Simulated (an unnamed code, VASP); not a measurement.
One calculation of Ti11CO24, two programs

```
C Ti O
1.0
     4.59220    4.59220    0.00000
    -4.59220    4.59220    0.00000
     0.00000    0.00000    8.87220
C Ti O
1 11 24
Direct
  0.00000 0.00000 0.00000
  0.00000 0.00000 0.33333
  0.00000 0.00000 0.66667
  0.50000 0.50000 0.00000
  0.50000 0.50000 0.33333
  0.50000 0.50000 0.66667
  0.50000 0.00000 0.16667
  0.50000 0.00000 0.50000
  0.50000 0.00000 0.83333
  0.00000 0.50000 0.16667
  0.00000 0.50000 0.50000
  0.00000 0.50000 0.83333
  0.30496 0.00000 0.00000
  0.30496 0.00000 0.33333
  0.30496 0.00000 0.66667
  0.80496 0.50000 0.00000
  0.80496 0.50000 0.33333
  0.80496 0.50000 0.66667
  0.50000 0.30496 0.16667
  0.50000 0.30496 0.50000
  0.50000 0.30496 0.83333
  0.00000 0.80496 0.16667
  0.00000 0.80496 0.50000
  0.00000 0.80496 0.83333
  0.69504 0.00000 0.00000
  0.69504 0.00000 0.33333
  0.69504 0.00000 0.66667
  0.19504 0.50000 0.00000
  0.19504 0.50000 0.33333
  0.19504 0.50000 0.66667
  0.50000 0.69504 0.16667
  0.50000 0.69504 0.50000
  0.50000 0.69504 0.83333
  0.00000 0.19504 0.16667
  0.00000 0.19504 0.50000
  0.00000 0.19504 0.83333
```

Alike in both runs: task relaxation of the atoms; functional PBE; k mesh 3 × 3 × 2; occupations fermi-dirac, width 0.01 eV; no spin polarisation.

```csv
,VASP,unnamed code
version,VASP 6.6.1,unnamed code
potentials or method,"VASP PAW PBE potentials, release 64 (C, Ti_sv, O)","plane-wave PAW, scalar-relativistic"
plane-wave cutoff (eV),520,420
valence electrons in the cell,280,280
```

|  | VASP | unnamed code | unnamed code less VASP |
| --- | --- | --- | --- |
| gap on the k mesh at the Fermi level, each at its own relaxed structure (eV) | 1.51 | 1.55 | +0.041 |

The unnamed code's warnings: stress scf threshold loose.

Time and hardware:

- unnamed code: 237 s of wall time on 1 thread of an Arm Neoverse V2, started by `dft run input.yaml --threads 1 --pin off --max-ram 3072MiB --backend cpu --events-out ev --progress --plain --runs-dir out`.

Each run was timed once on a shared host, so it is rough. The unnamed code's time covers its whole relaxation, of 7 steps. The unnamed code was a development build. These times show the scale of the cost.
